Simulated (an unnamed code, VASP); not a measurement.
**Two plane-wave programs on Ge**

POSCAR

```
Ge
1.0
    0.0000000000      2.5433210492      2.5433210492
    2.5433210492      0.0000000000      2.5433210492
    2.5433210492      2.5433210492      0.0000000000
Ge
2
Direct
   -0.1250000000     -0.1250000000     -0.1250000000
    0.1250000000      0.1250000000      0.1250000000
```

The input INCAR.step1:

```
SYSTEM = Ge
PREC = Accurate
ENCUT = 520
ISMEAR = -1
SIGMA = 0.08
LREAL = .False.
LASPH = .True.
NELM = 100
NBANDS = 21
GGA = PE
ALGO = Normal
EDIFF = 1E-4
LWAVE = .True.
LCHARG = .False.
```

File INCAR.step2:

```
SYSTEM = Ge
PREC = Accurate
ENCUT = 520
EDIFF = 1E-6
ISMEAR = -1
SIGMA = 0.08
LREAL = .False.
LASPH = .True.
NELM = 100
ALGO = Normal
ISIF = 2
LWAVE = .False.
LCHARG = .False.
METAGGA = R2SCAN
LMIXTAU = .True.
NBANDS = 21
ISTART = 1
```

Contents of KPOINTS:

```
regular mesh
0
Gamma
  12 12 12
  0 0 0
```

Input for the unnamed code:

```yaml
crystal:
  lattice:
    - [0.0, 2.5433210492, 2.5433210492]
    - [2.5433210492, 0.0, 2.5433210492]
    - [2.5433210492, 2.5433210492, 0.0]
  atoms:
    - { symbol: Ge, position: [-0.125, -0.125, -0.125] }
    - { symbol: Ge, position: [0.125, 0.125, 0.125] }
kpoints:
  mp_grid: { grid: [12, 12, 12] }
scf:
  occupations: { method: fermi_dirac, width: 0.08 }
hamiltonian:
  xc: r2scan
  pseudopotentials: { kind: paw }
output:
  forces: true
  stress: true
  eigenvalues: true
  populations: true
  write_density: true
  write_potential: true
  elf: true
  volumetric_format: npy
```

Change from the starting cell: volume scaled by 0.72, PAW files.

Alike in both runs: task single point; functional r2SCAN; k mesh 12 × 12 × 12; occupations fermi-dirac, width 0.08 eV; no spin polarisation.

|  | VASP | unnamed code |
| --- | --- | --- |
| version | VASP 6.6.1 | unnamed code |
| potentials or method | VASP PAW PBE potentials, release 64 (Ge_d) | PAW with the unnamed code's default frozen-core files, scalar-relativistic |
| plane-wave cutoff (eV) | 520 | 500 |
| valence electrons in the cell | 28 | 28 |

|  | VASP | unnamed code | unnamed code less VASP |
| --- | --- | --- | --- |
| pressure (GPa) | 50.0 | 49.7 | -0.25 |

VASP's potentials were made for PBE, not for r2SCAN. Both programs put the cell under a high pressure, so it lies far from rest at this level.

Cost of the runs:

- unnamed code: 4.5 s of wall time on 1 thread of an Intel Xeon Platinum 8375C (Ice Lake), started by `dft run input.yaml --threads 1 --pin off --max-ram 2048MiB --backend cpu --events-out ev --progress --plain --runs-dir out`.

Each run was timed once on a shared host, so it is rough. A run may also have computed things that aren't shown. The unnamed code was a development build.
